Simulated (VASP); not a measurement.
Write the native input for VASP 6.6.1 that does the following.

- Task: single point
- Functional: PBE
- Potentials or basis: VASP PAW PBE potentials, release 64 (Fe, Co)
- Cutoff: 600 eV
- k mesh: 16 × 16 × 16
- Occupations: gaussian, width 0.05 eV
- Spin: no spin polarisation
- Dipole correction: no
- Further INCAR settings: ALGO = Normal; EDIFF = 1e-06; NBANDS = 16

The structure of FeCo (Wairauite) lies in POSCAR:

```
FeCo
1.0
    2.7231936910      0.0000000000      0.0000000000
    0.0000000000      2.7231936910      0.0000000000
    0.0000000000      0.0000000000      2.7231936910
Fe Co
1 1
Direct
    0.5000000000      0.5000000000      0.5000000000
    0.0000000000      0.0000000000      0.0000000000
```

This cell differs from its parent crystal: volume scaled by 0.960.

The input as run:

INCAR

```
PREC = Accurate
ENCUT = 600
EDIFF = 1E-6
ISMEAR = 0
SIGMA = 0.05
LREAL = False
LASPH = True
NELM = 120
ALGO = Normal
ISIF = 2
LWAVE = False
LCHARG = False
GGA = PE
NBANDS = 16
GGA_COMPAT = False
```

KPOINTS

```
regular mesh
0
Gamma
  16 16 16
```

Potentials or basis: VASP PAW PBE potentials, release 64 (Fe, Co).

The run is started by

```bash
$ cat potpaw_PBE.64/Fe/POTCAR potpaw_PBE.64/Co/POTCAR > POTCAR
$ mpirun -np 1 vasp_std > vasp.out
```

Results of the run:

The pressure is 10.4 GPa.

Caveat: the run has no spin polarisation.

It took 88 s on 1 thread of Intel Xeon 8259CL, on a shared host, peak memory 0.2 GiB.
